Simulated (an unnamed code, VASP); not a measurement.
Cu in VASP and in the unnamed code

INCAR

```
SYSTEM = Cu
PREC = Accurate
ENCUT = 520
EDIFF = 1E-6
ISMEAR = 0
SIGMA = 0.15
LREAL = .FALSE.
LASPH = .TRUE.
NELM = 80
ALGO = Fast
ISIF = 2
LWAVE = .FALSE.
LCHARG = .FALSE.
GGA = PE
NBANDS = 18
```

Contents of KPOINTS:

```
regular mesh
0
G
  20 20 20
  0 0 0
```

Contents of POSCAR:

```
Cu
1.0
    1.2194074522     -4.2993431354      0.0000000000
    1.2194074522      4.2993431354      0.0000000000
    0.0000000000      0.0000000000      2.6816585431
Cu
2
Direct
    0.1340351705      0.8659648295      0.2500000000
    0.8659648295      0.1340351705      0.7500000000
```

Input for the unnamed code:

```yaml
crystal:
  lattice:
    - [1.2194074522, -4.2993431354, 0.0]
    - [1.2194074522, 4.2993431354, 0.0]
    - [0.0, 0.0, 2.6816585431]
  atoms:
    - { symbol: Cu, position: [0.1340351705, 0.8659648295, 0.25] }
    - { symbol: Cu, position: [0.8659648295, 0.1340351705, 0.75] }
basis:
  ecutwfc: 520.0
kpoints:
  mp_grid: { grid: [20, 20, 20] }
hamiltonian:
  xc: pbe
  pseudopotentials: { kind: paw, paw: { folder: soft_1 } }
scf:
  occupations: { method: gaussian, width: 0.15 }
output:
  forces: true
  stress: true
  eigenvalues: true
  write_density: true
  write_potential: true
  elf: true
  volumetric_format: npy
```

Change from the starting cell: volume 14.059 Å^3 an atom, stretch along a over the lengths across it, relative to the relaxed cell 0.9230.

Alike in both runs: task single point; functional PBE; k mesh 20 × 20 × 20; occupations gaussian, width 0.15 eV; no spin polarisation.

|  | VASP | unnamed code |
| --- | --- | --- |
| version | VASP 6.6.1 | unnamed code |
| potentials or method | VASP PAW PBE potentials, release 64 (Cu) | scalar-relativistic, plane waves, PAW |
| plane-wave cutoff (eV) | 520 | 520 |
| valence electrons in the cell | 22 | 38 |

VASP gave:

- gap on the k mesh at the Fermi level (eV): none
- pressure (GPa): -9.9
- traceless stress, the component that is largest in VASP (GPa): 9.28
- rms of the force components (eV/Å): 0.017

Estimate the unnamed code's values.

gap on the k mesh at the Fermi level (eV): none; pressure (GPa): -10.2; traceless stress, the component that is largest in VASP (GPa): 9.32; rms of the force components (eV/Å): 0.020.

Atom by atom the forces differ by 0.003 eV/Å (rms over components). A gap of «none» marks a metal or a gap that the smearing closes. VASP's potentials hold 22 valence electrons a cell and the unnamed code's 38, so a difference there can come from the potentials and not from the codes.

Run times:

- unnamed code: 41 s of wall time on 2 threads of an Arm Neoverse V1, started by `dft run input.yaml --threads 2 --pin off --max-ram 4096MiB --backend cpu --events-out ev --progress --plain --runs-dir out`.

Each run was timed once on a shared host, so it is rough. A run may also have computed things that aren't shown. The unnamed code was a development build. These times show the scale of the cost.
